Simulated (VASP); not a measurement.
# Yb (Pm-3m) in VASP: notebook

Runs on Yb. Level: PBE. Tasks: single point.

Program: VASP 6.6.1. These are calculated values, not measurements. Logs are shortened: lines on timing, memory, paths and dates and some standing lists are left out, and cuts for length are marked.

## Step 1: The cell of the first run

Symmetry: Pm-3m, No. 221, cubic system. Conventional cell: a = 3.410 Å, b = 3.410 Å, c = 3.410 Å, α = 90.00°, β = 90.00°, γ = 90.00°. Yb (site symmetry m-3m) has 6 Yb at 3.41 Å within 4.5 Å.

This isn't the form of Yb at room conditions, which is fcc.

## Step 2: Single point, PBE (39.65 Å³/atom)

Contents of INCAR:

```
PREC     = Accurate       # precision mode
ENCUT    = 520            # plane-wave cutoff, eV
EDIFF    = 1E-6           # SCF threshold, eV
ISMEAR   = -1             # smearing method
SIGMA    = 0.05           # smearing width, eV
LREAL    = False          # projectors in reciprocal space
LASPH    = True           # aspherical terms in the spheres
NELM     = 80             # most SCF steps
ALGO     = Normal         # electronic algorithm
ISIF     = 2              # what is computed and relaxed
LWAVE    = False          # write WAVECAR
LCHARG   = False          # write CHGCAR
GGA      = PE             # functional
NBANDS   = 18             # bands
```

Contents of KPOINTS:

```
Automatic mesh
0
Gamma
  10 10 10
```

Contents of POSCAR:

```
Yb
1.0
    3.4099918681      0.0000000000      0.0000000000
    0.0000000000      3.4099918681      0.0000000000
    0.0000000000      0.0000000000      3.4099918681
Yb
1
Direct
    0.0000000000      0.0000000000      0.0000000000
```

Potentials or basis: VASP PAW PBE potentials, release 64 (Yb).

Started as:

```
> cat potpaw_PBE.64/Yb/POTCAR > POTCAR
> mpirun -np 1 vasp_std > vasp.out
```

OUTCAR:

```text
PREC = Accurate
   ENCUT = 520
   EDIFF = 1E-6
   ISMEAR = -1
   LREAL = False
   LASPH = True
   NELM = 80
   ISIF = 2
   GGA = PE

 ion  position               nearest neighbor table
   1  0.000  0.000  0.000-

  LATTYP: Found a simple cubic cell.
 ALAT       =     3.4099918681

  Lattice vectors:

 A1 = (   3.4099918681,   0.0000000000,   0.0000000000)
 A2 = (   0.0000000000,   3.4099918681,   0.0000000000)
 A3 = (   0.0000000000,   0.0000000000,   3.4099918681)

Analysis of symmetry for initial positions (statically):
=====================================================================
 Subroutine PRICEL returns:
 Original cell was already a primitive cell.

 Routine SETGRP: Setting up the symmetry group for a
 simple cubic supercell.

 Subroutine GETGRP returns: Found 48 space group operations
 (whereof 48 operations were pure point group operations)
 out of a pool of 48 trial point group operations.

The static configuration has the point symmetry O_h .

Analysis of symmetry for dynamics (positions and initial velocities):
=====================================================================
 Subroutine PRICEL returns:
 Original cell was already a primitive cell.

 Routine SETGRP: Setting up the symmetry group for a
 simple cubic supercell.

 Subroutine GETGRP returns: Found 48 space group operations
 (whereof 48 operations were pure point group operations)
 out of a pool of 48 trial point group operations.

The dynamic configuration has the point symmetry O_h .

 Subroutine INISYM returns: Found 48 space group operations
 (whereof 48 operations are pure point group operations),
 and found     1 'primitive' translations

----------------------------------------------------------------------------------------

                                     Primitive cell

  volume of cell :      39.6515

  direct lattice vectors                    reciprocal lattice vectors
     3.409991868  0.000000000  0.000000000     0.293255831  0.000000000  0.000000000
     0.000000000  3.409991868  0.000000000     0.000000000  0.293255831  0.000000000
     0.000000000  0.000000000  3.409991868     0.000000000  0.000000000  0.293255831

  length of vectors
     3.409991868  3.409991868  3.409991868     0.293255831  0.293255831  0.293255831

  position of ions in fractional coordinates (direct lattice)
     0.000000000  0.000000000  0.000000000
[... 70 lines left out ...]
   ISPIN  =      1    spin polarized calculation?
   LNONCOLLINEAR =      F non collinear calculations
   LSORBIT =      F    spin-orbit coupling
   LASPH  =      T    aspherical Exc in radial PAW
   ENCUT  =  520.0 eV  38.22 Ry    6.18 a.u.   6.34  6.34  6.34*2*pi/ulx,y,z
   NELM   =     80;   NELMIN=  2; NELMDL= -5     # of ELM steps
   EDIFF  = 0.1E-05   stopping-criterion for ELM
   LREAL  =      F    real-space projection
   EDIFFG = 0.1E-04   stopping-criterion for IOM
   NSW    =      0    number of steps for IOM
   IBRION =     -1    ionic relax: 0-MD 1-quasi-New 2-CG
   NFREE  =      0    steps in history (QN), initial steepest desc. (CG)
   ISIF   =      2    stress and relaxation
   ISYM   =      2    0-nonsym 1-usesym 2-fastsym
   POTIM  = 0.5000    time-step for ionic-motion
   TEBEG  =    0.0;   TEEND  =   0.0 temperature during run
   PSTRESS=    0.0 pullay stress
   NELECT =      24.0000    total number of electrons
   NUPDOWN=      -1.0000    fix difference up-down
   EMIN   =  10.00;   EMAX   =-10.00  energy-range for DOS
   EFERMI =   0.00;   METHOD = LEGACY
   ISMEAR =    -1;   SIGMA  =   0.05  broadening in eV -4-tet -1-fermi 0-gaus
   EFERMI_NEDOS =   21; number of points for ismear=-14 and -15
   IALGO  =     38    algorithm
   IMIX   =      4    mixing-type and parameters
     AMIX     =   0.40;   BMIX     =  1.00
     AMIX_MAG =   1.60;   BMIX_MAG =  1.00
  volume/ion in A,a.u.               =      39.65       267.58
  Fermi-wavevector in a.u.,A,eV,Ry     =   1.384815  2.616922 26.092081  1.917714
  Thomas-Fermi vector in A             =   2.509284
   LORBIT       =      0    0 simple, 1 ext, 2 COOP (PROOUT), +10 PAW based schemes
   GGA     = PE    functional components
   LHFCALC =     F    Hartree Fock is set to
   AEXX    =    0.0000 exact exchange contribution
   IVDW    =     0    specifies the selected vdW correction
   LEPSILON=     F    determine dielectric tensor
   LRPA    =     F    only Hartree local field effects (RPA)
 non-spin polarized calculation
  energy-cutoff  :      520.00
  volume of cell :       39.65
 maximum number of plane-waves:      1082
 NGX is ok and might be reduce to    28
   NGX = 13   NGY = 13   NGZ = 13

 number of electron      23.9999991 magnetization

 Free energy of the ion-electron system (eV)
  ---------------------------------------------------
  ext. energy  EPLUGINS =         0.00000000
  ---------------------------------------------------
  free energy    TOTEN  =        -3.05952884 eV

  energy without entropy =       -3.04083011  energy(sigma->0) =       -3.05017947

 E-fermi :   1.0493     XC(G=0):  -8.9924

 val. band max:        1.0411413126   @ k =   0.4000   0.4000   0.3000
 cond. band min:       1.0740433625   @ k =   0.5000   0.3000   0.3000
 fundamental gap:      0.0329020499
 Fermi energy:         1.0493188543

 k-point     1 :       0.0000    0.0000    0.0000
  band No.  band energies     occupation
      1     -50.7826      2.00000
      2     -22.9810      2.00000
      3     -22.9810      2.00000
      4     -22.9810      2.00000
      5      -3.6286      2.00000
      6       0.7029      1.99804
[... 481 lines left out ...]
      5      -1.8730      2.00000
      6       0.6508      1.99931
[... 10 lines left out ...]
     17       7.0423      0.00000
     18       8.8918      0.00000

 [... further k-points ...]

------------------------ aborting loop because EDIFF is reached ----------------------------------------

  FORCE on cell =-STRESS in cart. coord.  units (eV):
  Direction    XX          YY          ZZ          XY          YZ          ZX
  --------------------------------------------------------------------------------------
  -------------------------------------------------------------------------------------
  Total       -0.0354465     -0.0354465     -0.0354465     -0.0000000      0.0000000     -0.0000000
  in kB       -1.4322671     -1.4322671     -1.4322671     -0.0000000      0.0000000     -0.0000000
  external PRESSURE =      -1.4322671 kB  Pullay stress =       0.0000000 kB

 VOLUME and BASIS-vectors are now :
 -----------------------------------------------------------------------------
  energy-cutoff  :      520.00
  volume of cell :       39.65
      direct lattice vectors                 reciprocal lattice vectors
     3.409991868  0.000000000  0.000000000     0.293255831  0.000000000  0.000000000
     0.000000000  3.409991868  0.000000000     0.000000000  0.293255831  0.000000000
     0.000000000  0.000000000  3.409991868     0.000000000  0.000000000  0.293255831

 POSITION                                       TOTAL-FORCE (eV/Angst)
 -----------------------------------------------------------------------------------
      0.00000      0.00000      0.00000         0.000000      0.000000      0.000000
 -----------------------------------------------------------------------------------
    total drift:                               -0.000000     -0.000000     -0.000000

  FREE ENERGIE OF THE ION-ELECTRON SYSTEM (eV)
  ---------------------------------------------------
  free  energy   TOTEN  =        -3.0595288357 eV

  energy  without entropy=       -3.0408301097  energy(sigma->0) =       -3.05017947
```

OSZICAR:

```text
N       E                     dE             d eps       ncg     rms          rms(c)
DAV:   1     0.122504061482E+03    0.12250E+03   -0.88108E+03  2572   0.902E+03
DAV:   2     0.136510171068E+02   -0.10885E+03   -0.10540E+03  2592   0.561E+02
DAV:   3    -0.775092801749E+00   -0.14426E+02   -0.14282E+02  2948   0.117E+02
DAV:   4    -0.311833769558E+01   -0.23432E+01   -0.23340E+01  3900   0.375E+01
[... 18 lines left out ...]
DAV:  23    -0.305955196902E+01    0.80681E-04   -0.31264E-04  3794   0.405E-01    0.135E-01
DAV:  24    -0.305953890061E+01    0.13068E-04   -0.24970E-05  3824   0.120E-01    0.422E-02
DAV:  25    -0.305953364622E+01    0.52544E-05   -0.30190E-06  1950   0.683E-02    0.304E-02
DAV:  26    -0.305952926909E+01    0.43771E-05   -0.97435E-06  2854   0.990E-02    0.123E-02
DAV:  27    -0.305952883570E+01    0.43339E-06   -0.10499E-06  1276   0.367E-02
   1 F= -.30595288E+01 E0= -.30501795E+01  d E =-.186987E-01
```

stdout:

```text
POSCAR found type information on POSCAR Yb
 POSCAR found :  1 types and       1 ions
 scaLAPACK will be used
 LDA part: xc-table for (Slater+PW92), standard interpolation
 POSCAR, INCAR and KPOINTS ok, starting setup
 FFT: planning ... GRIDC
 FFT: planning ... GRID_SOFT
 FFT: planning ... GRID
 WAVECAR not read
 entering main loop
```

Wall time 5.2 min (1 thread of Intel Xeon 8259CL, shared host); peak memory 0.19 GiB.

What came out:

| Property | Result |
| --- | --- |
| Free energy | -3.0595 eV |
| Pressure | -0.1 GPa |
| Band gap on the k mesh | zero (bands 12 and 13 overlap by 0.73 eV) |

Caveat: spin-orbit coupling is left out, which moves the levels of the heavy elements. Spin polarisation is off, so any magnetic state and its effect on volume and gap are missing.

## Step 3: Single point, PBE (41.21 Å³/atom)

This run uses another cell than the first one, of 41.21 Å³/atom.

Contents of INCAR:

```
PREC = Accurate
ENCUT = 520
EDIFF = 1E-6
ISMEAR = -1
SIGMA = 0.05
LREAL = False
LASPH = True
NELM = 100
ALGO = Normal
ISIF = 2
LWAVE = False
LCHARG = True
GGA = PE
LELF = True
LVHAR = True
NBANDS = 18
```

Contents of KPOINTS:

```
regular mesh
0
Gamma
  10 10 10
```

Contents of POSCAR:

```
Yb
1.0
    3.4539966166      0.0000000000      0.0000000000
    0.0000000000      3.4539966166      0.0000000000
    0.0000000000      0.0000000000      3.4539966166
Yb
1
Direct
    0.0000000000      0.0000000000      0.0000000000
```

Potentials or basis: VASP PAW PBE potentials, release 64 (Yb).

Started as:

```
> cat potpaw_PBE.64/Yb/POTCAR > POTCAR
> mpirun -np 1 vasp_std > vasp.out
```

OUTCAR:

```text
PREC = Accurate
   ENCUT = 520
   EDIFF = 1E-6
   ISMEAR = -1
   LREAL = False
   LASPH = True
   NELM = 100
   ISIF = 2
   GGA = PE

 ion  position               nearest neighbor table
   1  0.000  0.000  0.000-

  LATTYP: Found a simple cubic cell.
 ALAT       =     3.4539966166

  Lattice vectors:

 A1 = (   3.4539966166,   0.0000000000,   0.0000000000)
 A2 = (   0.0000000000,   3.4539966166,   0.0000000000)
 A3 = (   0.0000000000,   0.0000000000,   3.4539966166)

Analysis of symmetry for initial positions (statically):
=====================================================================
 Subroutine PRICEL returns:
 Original cell was already a primitive cell.

 Routine SETGRP: Setting up the symmetry group for a
 simple cubic supercell.

 Subroutine GETGRP returns: Found 48 space group operations
 (whereof 48 operations were pure point group operations)
 out of a pool of 48 trial point group operations.

The static configuration has the point symmetry O_h .

Analysis of symmetry for dynamics (positions and initial velocities):
=====================================================================
 Subroutine PRICEL returns:
 Original cell was already a primitive cell.

 Routine SETGRP: Setting up the symmetry group for a
 simple cubic supercell.

 Subroutine GETGRP returns: Found 48 space group operations
 (whereof 48 operations were pure point group operations)
 out of a pool of 48 trial point group operations.

The dynamic configuration has the point symmetry O_h .

 Subroutine INISYM returns: Found 48 space group operations
 (whereof 48 operations are pure point group operations),
 and found     1 'primitive' translations

----------------------------------------------------------------------------------------

                                     Primitive cell
[... 102 lines left out ...]
   EMIN   =  10.00;   EMAX   =-10.00  energy-range for DOS
   EFERMI =   0.00;   METHOD = LEGACY
   ISMEAR =    -1;   SIGMA  =   0.05  broadening in eV -4-tet -1-fermi 0-gaus
   EFERMI_NEDOS =   21; number of points for ismear=-14 and -15
   IALGO  =     38    algorithm
   IMIX   =      4    mixing-type and parameters
     AMIX     =   0.40;   BMIX     =  1.00
     AMIX_MAG =   1.60;   BMIX_MAG =  1.00
  volume/ion in A,a.u.               =      41.21       278.08
  Fermi-wavevector in a.u.,A,eV,Ry     =   1.367173  2.583582 25.431477  1.869161
  Thomas-Fermi vector in A             =   2.493248
   LORBIT       =      0    0 simple, 1 ext, 2 COOP (PROOUT), +10 PAW based schemes
   GGA     = PE    functional components
   LHFCALC =     F    Hartree Fock is set to
   AEXX    =    0.0000 exact exchange contribution
   IVDW    =     0    specifies the selected vdW correction
   LEPSILON=     F    determine dielectric tensor
   LRPA    =     F    only Hartree local field effects (RPA)
 non-spin polarized calculation
  energy-cutoff  :      520.00
  volume of cell :       41.21
 maximum number of plane-waves:      1141
 NGX is ok and might be reduce to    28
   NGX = 13   NGY = 13   NGZ = 13

 number of electron      23.9999987 magnetization

 Free energy of the ion-electron system (eV)
  ---------------------------------------------------
  ext. energy  EPLUGINS =         0.00000000
  ---------------------------------------------------
  free energy    TOTEN  =        -3.05432203 eV

  energy without entropy =       -3.03565810  energy(sigma->0) =       -3.04499007

 E-fermi :   0.9397     XC(G=0):  -8.8338

 val. band max:        0.9234968182   @ k =   0.5000   0.3000   0.1000
 cond. band min:       0.9518874586   @ k =   0.4000   0.4000   0.3000
 fundamental gap:      0.0283906404
 Fermi energy:         0.9396563164

 k-point     1 :       0.0000    0.0000    0.0000
  band No.  band energies     occupation
      1     -50.9126      2.00000
      2     -23.1343      2.00000
      3     -23.1343      2.00000
      4     -23.1343      2.00000
      5      -3.6667      2.00000
      6       0.6019      1.99767
[... 481 lines left out ...]
      5      -1.9668      2.00000
      6       0.5536      1.99911
[... 10 lines left out ...]
     17       6.7736      0.00000
     18       8.5383      0.00000

 [... further k-points ...]

------------------------ aborting loop because EDIFF is reached ----------------------------------------

  FORCE on cell =-STRESS in cart. coord.  units (eV):
  Direction    XX          YY          ZZ          XY          YZ          ZX
  --------------------------------------------------------------------------------------
  -------------------------------------------------------------------------------------
  Total       -0.0939851     -0.0939851     -0.0939851     -0.0000000     -0.0000000      0.0000000
  in kB       -3.6542966     -3.6542966     -3.6542966     -0.0000000     -0.0000000      0.0000000
  external PRESSURE =      -3.6542966 kB  Pullay stress =       0.0000000 kB

 VOLUME and BASIS-vectors are now :
 -----------------------------------------------------------------------------
  energy-cutoff  :      520.00
  volume of cell :       41.21
      direct lattice vectors                 reciprocal lattice vectors
     3.453996617  0.000000000  0.000000000     0.289519681  0.000000000  0.000000000
     0.000000000  3.453996617  0.000000000     0.000000000  0.289519681  0.000000000
     0.000000000  0.000000000  3.453996617     0.000000000  0.000000000  0.289519681

 POSITION                                       TOTAL-FORCE (eV/Angst)
 -----------------------------------------------------------------------------------
      0.00000      0.00000      0.00000         0.000000      0.000000      0.000000
 -----------------------------------------------------------------------------------
    total drift:                               -0.000000     -0.000000     -0.000000

  FREE ENERGIE OF THE ION-ELECTRON SYSTEM (eV)
  ---------------------------------------------------
  free  energy   TOTEN  =        -3.0543220317 eV

  energy  without entropy=       -3.0356581028  energy(sigma->0) =       -3.04499007
```

OSZICAR:

```text
N       E                     dE             d eps       ncg     rms          rms(c)
DAV:   1     0.128085483087E+03    0.12809E+03   -0.87632E+03  2552   0.899E+03
DAV:   2     0.141228330523E+02   -0.11396E+03   -0.11017E+03  2646   0.550E+02
DAV:   3    -0.812343982351E+00   -0.14935E+02   -0.14785E+02  2978   0.120E+02
DAV:   4    -0.317232373904E+01   -0.23600E+01   -0.23481E+01  3992   0.362E+01
[... 19 lines left out ...]
DAV:  24    -0.305434946702E+01    0.43849E-04   -0.79688E-05  3862   0.223E-01    0.746E-02
DAV:  25    -0.305433698870E+01    0.12478E-04   -0.10436E-05  3586   0.915E-02    0.502E-02
DAV:  26    -0.305432424479E+01    0.12744E-04   -0.16091E-05  2794   0.146E-01    0.209E-02
DAV:  27    -0.305432231071E+01    0.19341E-05   -0.28412E-06  1374   0.574E-02    0.952E-03
DAV:  28    -0.305432203166E+01    0.27904E-06   -0.94596E-07  1890   0.270E-02
   1 F= -.30543220E+01 E0= -.30449901E+01  d E =-.186639E-01
```

Wall time 5.3 min (1 thread of Intel Xeon 8259CL, shared host); peak memory 0.2 GiB.

Results:

```yaml
Free_energy: -3.0543 eV
Pressure: -0.4 GPa
Band_gap_on_the_k_mesh: zero (bands 12 and 13 overlap by 0.79 eV)
```

Levels at points of the mesh, in eV from the Fermi level:
```csv
k point,band 8,band 9,band 10,band 11,band 12,band 13,band 14,band 15,band 16,band 17
"(0.00, 0.00, 0.00)",-0.34,-0.32,-0.32,-0.32,-0.26,0.78,0.78,6.34,6.34,6.34
"(0.50, 0.00, 0.00)",-0.32,-0.32,-0.28,-0.25,-0.25,-0.09,1.50,3.86,3.86,6.61
"(0.50, 0.50, 0.00)",-0.33,-0.33,-0.31,-0.25,-0.24,0.58,2.99,2.99,4.44,4.44
"(0.50, 0.50, 0.50)",-0.35,-0.27,-0.27,-0.27,0.59,0.59,0.59,5.76,6.58,6.58
```

Caveat: spin-orbit coupling is left out, which moves the levels of the heavy elements. Spin polarisation is off, so any magnetic state and its effect on volume and gap are missing.
